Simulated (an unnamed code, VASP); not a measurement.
## CsOsC3N3 in VASP and in the unnamed code

Contents of POSCAR:

```
CsOsC3N3
1.0
    0.0000000000      5.2237486818      5.2237486818
    5.2237486818      0.0000000000      5.2237486818
    5.2237486818      5.2237486818      0.0000000000
Cs Os C N
2 2 6 6
Direct
    0.2500000000      0.2500000000      0.2500000000
    0.7500000000      0.7500000000      0.7500000000
    0.0000000000      0.0000000000      0.0000000000
    0.5000000000      0.5000000000      0.5000000000
    0.8056236620      0.1943763380      0.1943763380
    0.1943763380      0.8056236620      0.1943763380
    0.1943763380      0.1943763380      0.8056236620
    0.1943763380      0.8056236620      0.8056236620
    0.8056236620      0.1943763380      0.8056236620
    0.8056236620      0.8056236620      0.1943763380
    0.6925683802      0.3074316198      0.3074316198
    0.3074316198      0.6925683802      0.3074316198
    0.3074316198      0.3074316198      0.6925683802
    0.3074316198      0.6925683802      0.6925683802
    0.6925683802      0.3074316198      0.6925683802
    0.6925683802      0.6925683802      0.3074316198
```

File INCAR.step1:

```
  ALGO = Normal
  EDIFF = 1E-4
  ENCUT = 520
  GGA = PE
  ISMEAR = 0
  LASPH = True
  LCHARG = False
  LREAL = Auto
  LWAVE = True
  NBANDS = 58
  NELM = 100
  PREC = Accurate
  SIGMA = 0.02
```

File INCAR.step2:

```
  ALGO = Normal
  EDIFF = 1E-7
  ENCUT = 520
  ISIF = 2
  ISMEAR = 0
  ISTART = 1
  LASPH = True
  LCHARG = False
  LMIXTAU = True
  LREAL = Auto
  LWAVE = False
  METAGGA = R2SCAN
  NBANDS = 58
  NELM = 100
  PREC = Accurate
  SIGMA = 0.02
```

The input KPOINTS:

```
k-points
0
Gamma
  6 6 6
```

Input for the unnamed code:

```yaml
crystal:
  lattice:
    - [0.0, 5.2237486818, 5.2237486818]
    - [5.2237486818, 0.0, 5.2237486818]
    - [5.2237486818, 5.2237486818, 0.0]
  atoms:
    - { symbol: Cs, position: [0.25, 0.25, 0.25] }
    - { symbol: Cs, position: [0.75, 0.75, 0.75] }
    - { symbol: Os, position: [0.0, 0.0, 0.0] }
    - { symbol: Os, position: [0.5, 0.5, 0.5] }
    - { symbol: C, position: [0.805623662, 0.194376338, 0.194376338] }
    - { symbol: C, position: [0.194376338, 0.805623662, 0.194376338] }
    - { symbol: C, position: [0.194376338, 0.194376338, 0.805623662] }
    - { symbol: C, position: [0.194376338, 0.805623662, 0.805623662] }
    - { symbol: C, position: [0.805623662, 0.194376338, 0.805623662] }
    - { symbol: C, position: [0.805623662, 0.805623662, 0.194376338] }
    - { symbol: "N", position: [0.6925683802, 0.3074316198, 0.3074316198] }
    - { symbol: "N", position: [0.3074316198, 0.6925683802, 0.3074316198] }
    - { symbol: "N", position: [0.3074316198, 0.3074316198, 0.6925683802] }
    - { symbol: "N", position: [0.3074316198, 0.6925683802, 0.6925683802] }
    - { symbol: "N", position: [0.6925683802, 0.3074316198, 0.6925683802] }
    - { symbol: "N", position: [0.6925683802, 0.6925683802, 0.3074316198] }
basis:
  ecutwfc: 500
kpoints:
  mp_grid: { grid: [6, 6, 6] }
  band_path:
    path:
      - [[0.0, 0.0, 0.0], [0.5, 0.0, 0.5], [0.625, 0.25, 0.625]]
      - [[0.375, 0.375, 0.75], [0.0, 0.0, 0.0], [0.5, 0.5, 0.5], [0.5, 0.25, 0.75], [0.5, 0.0, 0.5]]
    npoints: 10
hamiltonian:
  xc: r2scan
scf:
  occupations: { method: gaussian, width: 0.02 }
  n_extra_bands: 40
output:
  forces: true
  stress: true
  eigenvalues: true
  populations: true
  dos: { projected: true, de: 0.02, nscf_kmesh: { grid: [9, 9, 9] } }
  bader: false
  write_density: true
  write_potential: true
  elf: true
  volumetric_format: npy
```

Alike in both runs: task single point; functional r2SCAN; k mesh 6 × 6 × 6; occupations gaussian, width 0.02 eV; no spin polarisation.

|  | VASP | unnamed code |
| --- | --- | --- |
| version | VASP 6.6.1 | unnamed code |
| potentials or method | VASP PAW PBE potentials, release 64 (Cs_sv, Os, C, N) | scalar-relativistic, plane waves, PAW |
| plane-wave cutoff (eV) | 520 | 500 |
| valence electrons in the cell | 88 | 104 |

```tsv
	VASP	unnamed code	unnamed code less VASP
gap on the k mesh at the Fermi level (eV)	2.72	2.66	-0.063
least direct gap on the mesh (eV)	2.74	2.68	-0.063
pressure (GPa)	-1.3	-2.3	-1.00
rms of the force components (eV/Å)	0.254	0.415	+0.1610
```

VASP's potentials were made for PBE, not for r2SCAN. Atom by atom the forces differ by 0.164 eV/Å (rms over components). One of these differences is far larger than is usual between the two programs; its cause wasn't traced. VASP's potentials hold 88 valence electrons a cell and the unnamed code's 104, so a difference there can come from the potentials and not from the codes.

Neither program's run includes spin-orbit coupling. Noted on VASP's run: the standard files for N, O and F lose accuracy on very short bonds.

Time and hardware:

- unnamed code: 104 s of wall time on 1 thread of an Intel Xeon 6975P-C (Granite Rapids), started by `dft run input.yaml --threads 1 --pin off --max-ram 2560MiB --backend cpu --events-out ev --progress --plain --runs-dir out`.

Each run was timed once on a host shared with other jobs, which can slow it. A time includes anything else that the run computed. The unnamed code was a development build.
